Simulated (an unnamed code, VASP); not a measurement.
Two plane-wave programs on Au

POSCAR

```
Au
1.0
    2.8355024458      0.0000000000      0.0000000000
   -1.4177512229      2.4556171506      0.0000000000
    0.0000000000      0.0000000000      4.6982688000
Au
2
Direct
    0.3333333333      0.6666666667      0.7500000000
    0.6666666667      0.3333333333      0.2500000000
```

File INCAR.step1:

```
PREC     = Accurate       # precision mode
ENCUT    = 520            # plane-wave cutoff, eV
ISMEAR   = 0              # smearing method
SIGMA    = 0.1            # smearing width, eV
LREAL    = F              # projectors in reciprocal space
LASPH    = T              # aspherical terms in the spheres
NELM     = 80             # most SCF steps
NBANDS   = 18             # bands
GGA      = PE             # functional
ALGO     = Normal         # electronic algorithm
EDIFF    = 1E-4           # SCF threshold, eV
LWAVE    = T              # write WAVECAR
LCHARG   = F              # write CHGCAR
```

Contents of INCAR.step2:

```
PREC     = Accurate       # precision mode
ENCUT    = 520            # plane-wave cutoff, eV
EDIFF    = 1E-6           # SCF threshold, eV
ISMEAR   = 0              # smearing method
SIGMA    = 0.1            # smearing width, eV
LREAL    = F              # projectors in reciprocal space
LASPH    = T              # aspherical terms in the spheres
NELM     = 80             # most SCF steps
ALGO     = Normal         # electronic algorithm
ISIF     = 2              # what is computed and relaxed
LWAVE    = F              # write WAVECAR
LCHARG   = F              # write CHGCAR
METAGGA  = R2SCAN         # meta-GGA
LMIXTAU  = T            
NBANDS   = 18             # bands
ISTART   = 1
```

KPOINTS

```
Automatic mesh
0
Gamma
  18 18 10
```

Input for the unnamed code:

```yaml
crystal:
  lattice:
    - [2.8355024458, 0.0, 0.0]
    - [-1.4177512229, 2.4556171506, 0.0]
    - [0.0, 0.0, 4.6982688]
  atoms:
    - { symbol: Au, position: [0.3333333333, 0.6666666667, 0.75] }
    - { symbol: Au, position: [0.6666666667, 0.3333333333, 0.25] }
basis:
  ecutwfc: 500
kpoints:
  mp_grid: { grid: [18, 18, 10] }
hamiltonian:
  xc: r2scan
scf:
  occupations: { method: gaussian, width: 0.1 }
output:
  forces: true
  stress: true
  eigenvalues: true
```

Alike in both runs: task single point; functional r2SCAN; k mesh 18 × 18 × 10; occupations gaussian, width 0.1 eV; no spin polarisation.

```csv
,VASP,unnamed code
version,VASP 6.6.1,unnamed code
potentials or method,"VASP PAW PBE potentials, release 64 (Au)","scalar-relativistic, plane waves, PAW"
plane-wave cutoff (eV),520,500
valence electrons in the cell,22,38
```

|  | VASP | unnamed code | unnamed code less VASP |
| --- | --- | --- | --- |
| gap on the k mesh at the Fermi level (eV) | none | none | - |
| pressure (GPa) | 13.9 | 13.4 | -0.47 |
| traceless stress, the component that is largest in VASP (GPa) | 0.30 | 0.31 | +0.012 |

VASP's potentials were made for PBE, not for r2SCAN. A gap of «none» marks a metal or a gap that the smearing closes. The functional is the same, so the differences come from potentials, cutoffs and numerics. VASP's potentials hold 22 valence electrons a cell and the unnamed code's 38, so a difference there can come from the potentials and not from the codes.

Neither program's run includes spin-orbit coupling.

How long it took:

|  | unnamed code | VASP |
| --- | --- | --- |
| wall time | 32 s | not given |
| run on | 1 thread | 1 core |
| processor | not recorded | Intel Xeon Platinum 8488C (Sapphire Rapids) |
| launch command | `dft run input.yaml --threads 1 --pin off --max-ram 1331MiB --backend cpu --events-out ev --progress --plain --runs-dir out` | `mpirun -np 1 vasp_std > vasp.out` |

Each run was timed once on a host shared with other jobs, which can slow it. A time includes anything else that the run computed. The unnamed code was a development build. These times show the scale of the cost.
